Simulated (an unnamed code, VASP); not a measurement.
# SiRu3: VASP beside the unnamed code

```
Ru Si
1.0
     0.00000    2.97640    2.97640
     2.97640    0.00000    2.97640
     2.97640    2.97640    0.00000
Ru Si
3 1
Cartesian
  4.4646 4.4646 4.4646
  1.4882 1.4882 1.4882
  2.9764 2.9764 2.9764
  0.0000 0.0000 0.0000
```

Alike in both runs: functional PBEsol; k mesh 6 × 6 × 6; occupations gaussian, width 0.1 eV; no spin polarisation.

The unnamed code relaxed the structure, and its values are those at the end. VASP's run is a single point on that final structure, the one shown.

|  | VASP | unnamed code |
| --- | --- | --- |
| version | VASP 6.6.1 | unnamed code |
| potentials or method | VASP PAW PBE potentials, release 64 (Ru_pv, Si), cutoff 520 eV | scalar-relativistic, plane waves, PAW |
| valence electrons in the cell | 46 | 52 |

VASP gave:

```
gap on the k mesh at the Fermi level (eV) : none
pressure (GPa)                            : 0.1
```

Problem. Which values does the unnamed code return?

Solution. gap on the k mesh at the Fermi level (eV): none; pressure (GPa): 0.0.

VASP's potentials were made for PBE, not for PBEsol. A gap of «none» marks a metal or a gap that the smearing closes. VASP's potentials hold 46 valence electrons a cell and the unnamed code's 52, so a difference there can come from the potentials and not from the codes.

Run times:

- unnamed code: 8.5 s of wall time on 1 thread of an Intel Xeon Platinum 8259CL (Skylake/Cascade Lake), started by `dft run input.yaml --threads 1 --pin off --max-ram 2560MiB --backend cpu --events-out ev --progress --plain --runs-dir out`.

Each run was timed once on a host shared with other jobs, which can slow it. The unnamed code's time covers its whole relaxation, of 5 steps. The unnamed code was a development build. These times show the scale of the cost.
